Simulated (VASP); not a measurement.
Input of a VASP 6.6.1 run:

INCAR

```
ALGO = Normal ; EDIFF = 1E-7
EDIFFG = -0.005 ; ENCUT = 500
GGA = PE ; GGA_COMPAT = False
IBRION = 2 ; ISIF = 3
ISMEAR = -1 ; LASPH = True
LCHARG = False ; LREAL = False
LWAVE = False ; NELM = 120
NELMIN = 4 ; NSW = 32
PREC = Accurate ; PSTRESS = 1700.0
SIGMA = 0.1
```

Contents of KPOINTS:

```
k-points
0
Gamma
  18 18 18
```

Contents of POSCAR:

```
I
1.0
   -1.5597940749      1.5597940749      1.5597940749
    1.5597940749     -1.5597940749      1.5597940749
    1.5597940749      1.5597940749     -1.5597940749
I
1
Direct
    0.0000000000      0.0000000000      0.0000000000
```

Potentials or basis: VASP PAW PBE potentials, release 64 (I).

Run with:

```sh
$ cat potpaw_PBE.64/I/POTCAR > POTCAR
$ mpirun -np 1 vasp_std > vasp.out
```

Problem. Estimate the relaxed cell.

Solution. a = 2.701 Å, b = 2.701 Å, c = 2.701 Å, α = 109.47°, β = 109.47°, γ = 109.47°.

Problem. What does it give for the relaxed volume?

Solution. 15.17 Å³/atom.

Step by step:
```csv
step,energy change (eV),largest force (eV/Å),pressure (GPa),volume (Å³)
1,0.0000,0.0000,169.59,15.18
2,0.0906,0.0000,172.84,15.09
3,0.0118,0.0000,170.01,15.17
```

Caveat: the cell is relaxed towards a set pressure, so the run minimises the enthalpy, not the energy; an odd number of electrons without spin polarisation forces a metal; a magnetic or distorted state may lie lower.

Cost: the PBE cell relaxation behind this took 58 s (wall time) on one MPI rank of Intel Xeon 8481C. The host was shared with other jobs, which can slow a run.
